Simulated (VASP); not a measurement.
# Ni (P6_3/mmc) in VASP: notebook

Runs on Ni. Level: RPBE. Tasks: single point.

Everything below comes from runs of VASP 6.6.1. Logs are shortened: lines on timing, memory, paths and dates and some standing lists are left out, and cuts for length are marked.

### 1 The cell of the first run

The structure is hexagonal, space group P6_3/mmc (No. 194). The conventional cell has a = 2.573 Å, b = 2.573 Å, c = 8.430 Å, α = 90.00°, β = 90.00°, γ = 120.00°. Ni (site symmetry -3m) has 12 Ni at 2.57 to 2.58 Å within 3.4 Å. Within 3.4 Å of Ni (site symmetry -6m2) lie 12 Ni at 2.57 to 2.58 Å.

### 2 Single point, RPBE (volume scaled by 1.08)

Input file INCAR:

```
SYSTEM = Ni
  ALGO = Normal
  EDIFF = 1E-6
  ENCUT = 520
  GGA = RP
  ISIF = 2
  ISMEAR = -1
  LASPH = .TRUE.
  LCHARG = .FALSE.
  LREAL = .FALSE.
  LWAVE = .FALSE.
  NBANDS = 28
  NELM = 100
  PREC = Accurate
  SIGMA = 0.1
```

Input file KPOINTS:

```
k-points
0
G
  16 16 5
  0 0 0
```

Input file POSCAR:

```
Ni
1.0
    2.5730333096      0.0000000000      0.0000000000
   -1.2865166548      2.2283122109      0.0000000000
    0.0000000000      0.0000000000      8.4301678435
Ni
4
Direct
    0.0000000000      1.0000000000      0.0000000000
    0.0000000000      1.0000000000      0.5000000000
    0.3333333333      0.6666666667      0.2500000000
    0.6666666667      0.3333333333      0.7500000000
```

Potentials or basis: VASP PAW PBE potentials, release 64 (Ni).

Run with:

```bash
$ cat potpaw_PBE.64/Ni/POTCAR > POTCAR
$ mpirun -np 1 vasp_std > vasp.out
```

OUTCAR:

```text
SYSTEM = Ni
   EDIFF = 1E-6
   ENCUT = 520
   GGA = RP
   ISIF = 2
   ISMEAR = -1
   LASPH = .TRUE.
   LREAL = .FALSE.
   NELM = 100
   PREC = Accurate

 ion  position               nearest neighbor table
   1  0.000  0.000  0.000-   3 2.58   4 2.58   4 2.58   3 2.58   4 2.58   3 2.58
   2  0.000  0.000  0.500-   3 2.58   4 2.58   4 2.58   3 2.58   4 2.58   3 2.58
   3  0.333  0.667  0.250-   1 2.58   2 2.58   1 2.58   2 2.58   1 2.58   2 2.58
   4  0.667  0.333  0.750-   1 2.58   2 2.58   1 2.58   2 2.58   1 2.58   2 2.58

  LATTYP: Found a hexagonal cell.
 ALAT       =     2.5730333096
 C/A-ratio  =     3.2763539485

  Lattice vectors:

 A1 = (   2.5730333096,   0.0000000000,   0.0000000000)
 A2 = (  -1.2865166548,   2.2283122109,   0.0000000000)
 A3 = (   0.0000000000,   0.0000000000,   8.4301678435)

Analysis of symmetry for initial positions (statically):
=====================================================================
 Subroutine PRICEL returns:
 Original cell was already a primitive cell.

 Routine SETGRP: Setting up the symmetry group for a
 hexagonal supercell.

 Subroutine GETGRP returns: Found 24 space group operations
 (whereof 12 operations were pure point group operations)
 out of a pool of 24 trial point group operations.

The static configuration has the point symmetry D_3d.
 The point group associated with its full space group is D_6h.

Analysis of symmetry for dynamics (positions and initial velocities):
=====================================================================
 Subroutine PRICEL returns:
 Original cell was already a primitive cell.

 Routine SETGRP: Setting up the symmetry group for a
 hexagonal supercell.

 Subroutine GETGRP returns: Found 24 space group operations
 (whereof 12 operations were pure point group operations)
 out of a pool of 24 trial point group operations.

The dynamic configuration has the point symmetry D_3d.
 The point group associated with its full space group is D_6h.

 Subroutine INISYM returns: Found 24 space group operations
 (whereof 12 operations are pure point group operations),
 and found     1 'primitive' translations

----------------------------------------------------------------------------------------

                                     Primitive cell

  volume of cell :      48.3345

  direct lattice vectors                    reciprocal lattice vectors
     2.573033310  0.000000000  0.000000000     0.388646348  0.224385074  0.000000000
    -1.286516655  2.228312211  0.000000000     0.000000000  0.448770148  0.000000000
     0.000000000  0.000000000  8.430167843     0.000000000  0.000000000  0.118621600

  length of vectors
     2.573033310  2.573033310  8.430167843     0.448770148  0.448770148  0.118621600

  position of ions in fractional coordinates (direct lattice)
     0.000000000  0.000000000  0.000000000
     0.000000000  0.000000000  0.500000000
     0.333333333  0.666666667  0.250000000
     0.666666667  0.333333333  0.750000000

  ion indices of the primitive-cell ions
   primitive index   ion index
                 1           1
                 2           2
                 3           3
                 4           4

----------------------------------------------------------------------------------------

 KPOINTS: k-points

Automatic generation of k-mesh.
 Grid dimensions read from file:
 generate k-points for:   16   16    5

 Generating k-lattice:

  Cartesian coordinates                     Fractional coordinates (reciprocal lattice)
     0.024290397  0.014024067  0.000000000     0.062500000  0.000000000  0.000000000
     0.000000000  0.028048134  0.000000000     0.000000000  0.062500000  0.000000000
     0.000000000  0.000000000  0.023724320     0.000000000  0.000000000  0.200000000

  Length of vectors
     0.028048134  0.028048134  0.023724320

  Shift w.r.t. Gamma in fractional coordinates (k-lattice)
     0.000000000  0.000000000  0.000000000

 Subroutine IBZKPT returns following result:
 ===========================================

 Found     90 irreducible k-points:

 Following reciprocal coordinates:
            Coordinates               Weight
  0.000000  0.000000  0.000000      1.000000
  0.062500  0.000000  0.000000      6.000000
  0.125000  0.000000  0.000000      6.000000
  0.187500  0.000000  0.000000      6.000000
  0.250000  0.000000  0.000000      6.000000
  0.312500  0.000000  0.000000      6.000000
[... 16 lines left out ...]
  0.187500  0.187500  0.000000      6.000000
  0.250000  0.187500  0.000000     12.000000
 [... further k-points ...]
   k-points           NKPTS =     90   k-points in BZ     NKDIM =     90   number of bands    NBANDS=     28
   number of dos      NEDOS =    301   number of ions     NIONS =      4
   total plane-waves  NPLWV =  25600
   dimension x,y,z NGX =    20 NGY =   20 NGZ =   64
   dimension x,y,z NGXF=    40 NGYF=   40 NGZF=  128
   ions per type =               4
   NGX,Y,Z   is equivalent  to a cutoff of  12.92, 12.92, 12.62 a.u.
   NGXF,Y,Z  is equivalent  to a cutoff of  25.84, 25.84, 25.24 a.u.
 SYSTEM =  Ni
   PREC   = accura    normal or accurate (medium, high low for compatibility)
   ISTART =      0    job   : 0-new  1-cont  2-samecut
   ICHARG =      2    charge: 1-file 2-atom 10-const
   ISPIN  =      1    spin polarized calculation?
   LNONCOLLINEAR =      F non collinear calculations
   LSORBIT =      F    spin-orbit coupling
   LASPH  =      T    aspherical Exc in radial PAW
   ENCUT  =  520.0 eV  38.22 Ry    6.18 a.u.   4.78  4.78 15.67*2*pi/ulx,y,z
   NELM   =    100;   NELMIN=  2; NELMDL= -5     # of ELM steps
   EDIFF  = 0.1E-05   stopping-criterion for ELM
   LREAL  =      F    real-space projection
   EDIFFG = 0.1E-04   stopping-criterion for IOM
   NSW    =      0    number of steps for IOM
   IBRION =     -1    ionic relax: 0-MD 1-quasi-New 2-CG
   NFREE  =      0    steps in history (QN), initial steepest desc. (CG)
   ISIF   =      2    stress and relaxation
   ISYM   =      2    0-nonsym 1-usesym 2-fastsym
   POTIM  = 0.5000    time-step for ionic-motion
   TEBEG  =    0.0;   TEEND  =   0.0 temperature during run
   PSTRESS=    0.0 pullay stress
   NELECT =      40.0000    total number of electrons
   NUPDOWN=      -1.0000    fix difference up-down
   EMIN   =  10.00;   EMAX   =-10.00  energy-range for DOS
   EFERMI =   0.00;   METHOD = LEGACY
   ISMEAR =    -1;   SIGMA  =   0.10  broadening in eV -4-tet -1-fermi 0-gaus
   EFERMI_NEDOS =   21; number of points for ismear=-14 and -15
   IALGO  =     38    algorithm
   IMIX   =      4    mixing-type and parameters
     AMIX     =   0.40;   BMIX     =  1.00
     AMIX_MAG =   1.60;   BMIX_MAG =  1.00
  volume/ion in A,a.u.               =      12.08        81.54
  Fermi-wavevector in a.u.,A,eV,Ry     =   1.537006  2.904520 32.142239  2.362388
  Thomas-Fermi vector in A             =   2.643575
   LORBIT       =      0    0 simple, 1 ext, 2 COOP (PROOUT), +10 PAW based schemes
   GGA     = RP    functional components
   LHFCALC =     F    Hartree Fock is set to
   AEXX    =    0.0000 exact exchange contribution
   IVDW    =     0    specifies the selected vdW correction
   LEPSILON=     F    determine dielectric tensor
   LRPA    =     F    only Hartree local field effects (RPA)
 non-spin polarized calculation
  energy-cutoff  :      520.00
  volume of cell :       48.33
 maximum number of plane-waves:      1320
 NGX is ok and might be reduce to    20
   NGX =  9   NGY =  9   NGZ = 31

 number of electron      39.9999976 magnetization

 Free energy of the ion-electron system (eV)
  ---------------------------------------------------
  ext. energy  EPLUGINS =         0.00000000
  ---------------------------------------------------
  free energy    TOTEN  =       -19.60311175 eV

  energy without entropy =      -19.21123895  energy(sigma->0) =      -19.40717535

 E-fermi :   7.9601     XC(G=0): -12.5180

 val. band max:        7.9600722036   @ k =   0.4375   0.0000   0.4000
 cond. band min:       7.9631591096   @ k =   0.2500   0.2500   0.0000
 fundamental gap:      0.0030869060
 Fermi energy:         7.9601219000

 k-point     1 :       0.0000    0.0000    0.0000
  band No.  band energies     occupation
      1      -0.1945      2.00000
      2       1.8967      2.00000
      3       1.8972      2.00000
      4       4.0723      2.00000
      5       6.0286      2.00000
      6       6.0511      2.00000
[... 20 lines left out ...]
     27      21.5095      0.00000
     28      29.5079      0.00000

 k-point     2 :       0.0625    0.0000    0.0000
  band No.  band energies     occupation
      1      -0.0683      2.00000
      2       2.0091      2.00000
      3       2.0096      2.00000
      4       4.1522      2.00000
      5       5.9668      2.00000
      6       6.0204      2.00000
[... 20 lines left out ...]
     27      21.6055      0.00000
     28      28.0842      0.00000

 k-point     3 :       0.1250    0.0000    0.0000
  band No.  band energies     occupation
      1       0.3051      2.00000
      2       2.3352      2.00000
      3       2.3358      2.00000
      4       4.3743      2.00000
      5       5.8300      2.00000
      6       5.9415      2.00000
[... 20 lines left out ...]
     27      21.8874      0.00000
     28      25.1909      0.00000

 k-point     4 :       0.1875    0.0000    0.0000
  band No.  band energies     occupation
      1       0.9088      2.00000
      2       2.8349      2.00000
      3       2.8359      2.00000
      4       4.6763      2.00000
      5       5.6849      2.00000
      6       5.8011      2.00000
[... 578 lines left out ...]
     27      18.0281      0.00000
     28      18.2991      0.00000

 k-point    23 :       0.1875    0.1875    0.0000
  band No.  band energies     occupation
      1       2.8578      2.00000
      2       4.1415      2.00000
      3       4.1472      2.00000
      4       5.2598      2.00000
      5       5.2666      2.00000
      6       5.4341      2.00000
[... 20 lines left out ...]
     27      18.9116      0.00000
     28      20.7962      0.00000

 k-point    24 :       0.2500    0.1875    0.0000
  band No.  band energies     occupation
      1       3.7145      2.00000
      2       4.4895      2.00000
      3       4.5031      2.00000
      4       5.1594      2.00000
      5       5.2065      2.00000
      6       5.4334      2.00000
[... 20 lines left out ...]
     27      18.0311      0.00000
     28      18.6572      0.00000

 [... further k-points ...]

------------------------ aborting loop because EDIFF is reached ----------------------------------------

  FORCE on cell =-STRESS in cart. coord.  units (eV):
  Direction    XX          YY          ZZ          XY          YZ          ZX
  --------------------------------------------------------------------------------------
  -------------------------------------------------------------------------------------
  Total       -3.3231231     -3.3231231     -3.3479653      0.0000000      0.0000000      0.0000000
  in kB     -110.1537624   -110.1537624   -110.9772261      0.0000000      0.0000000      0.0000000
  external PRESSURE =    -110.4282503 kB  Pullay stress =       0.0000000 kB

 VOLUME and BASIS-vectors are now :
 -----------------------------------------------------------------------------
  energy-cutoff  :      520.00
  volume of cell :       48.33
      direct lattice vectors                 reciprocal lattice vectors
     2.573033310  0.000000000  0.000000000     0.388646348  0.224385074  0.000000000
    -1.286516655  2.228312211  0.000000000     0.000000000  0.448770148  0.000000000
     0.000000000  0.000000000  8.430167843     0.000000000  0.000000000  0.118621600

 POSITION                                       TOTAL-FORCE (eV/Angst)
 -----------------------------------------------------------------------------------
      0.00000      0.00000      0.00000        -0.000000      0.000000     -0.000000
      0.00000      0.00000      4.21508        -0.000000      0.000000     -0.000000
     -0.00000      1.48554      2.10754        -0.000000      0.000000      0.000000
      1.28652      0.74277      6.32263         0.000000     -0.000000      0.000000
 -----------------------------------------------------------------------------------
    total drift:                                0.000000     -0.000000      0.000000

  FREE ENERGIE OF THE ION-ELECTRON SYSTEM (eV)
  ---------------------------------------------------
  free  energy   TOTEN  =       -19.6031117475 eV

  energy  without entropy=      -19.2112389548  energy(sigma->0) =      -19.40717535
```

It took 85 s on 1 thread of Intel Xeon Platinum 8488C (Sapphire Rapids), shared host; peak memory 0.22 GiB.

Results:

* Free energy: -19.6031 eV
* Pressure: -11.0 GPa
* Band gap on the k mesh: zero (band 20 reaches 8.03 eV, above the bottom of band 21 at 7.55 eV)

Caveat: the PAW data sets were made with another functional, which shifts forces and pressure a little; the run has no spin polarisation.

[end of part 1 of 2]
